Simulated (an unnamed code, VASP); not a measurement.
LaAgS2: VASP beside the unnamed code

```
Ag La S
1.0
     2.12589    1.22738    5.83418
    -2.12589    1.22738    5.83418
     0.00000   -2.45476    5.83418
Ag La S
1 1 2
Cartesian
  2.1259 1.2274 5.8342
  0.0000 0.0000 8.7513
  0.0000 0.0000 4.4201
  0.0000 0.0000 13.0824
```

Alike in both runs: task single point; functional r2SCAN; dispersion rVV10; k mesh 8 × 8 × 8; occupations fermi-dirac, width 0.03 eV; no spin polarisation.

|  | VASP | unnamed code |
| --- | --- | --- |
| version | VASP 6.6.1 | unnamed code |
| potentials or method | VASP PAW PBE potentials, release 64 (Ag, La, S) | plane waves, PAW |
| plane-wave cutoff (eV) | 520 | 500 |
| valence electrons in the cell | 34 | 42 |

|  | VASP | unnamed code | unnamed code less VASP |
| --- | --- | --- | --- |
| gap on the k mesh at the Fermi level (eV) | 2.53 | 2.53 | -0.004 |
| pressure (GPa) | 0.0 | 0.0 | +0.03 |

VASP's potentials were made for PBE, not for r2SCAN. VASP's potentials hold 34 valence electrons a cell and the unnamed code's 42, so a difference there can come from the potentials and not from the codes.

Neither program's run includes spin-orbit coupling.

Run times:

|  | VASP | unnamed code |
| --- | --- | --- |
| wall time | not given | 24 s |
| run on | 1 core | 2 threads |
| processor | Intel Xeon 8259CL | Arm Neoverse V1 |
| launch command | `mpirun -np 1 vasp_std > vasp.out` | `dft run input.yaml --threads 2 --pin off --max-ram 2211MiB --backend cpu --events-out ev --progress --plain --runs-dir out` |

Each time is that of a single run on a host shared with other jobs, which can slow it. A run may also have computed things that aren't shown. The unnamed code was a development build. These times show the scale of the cost.
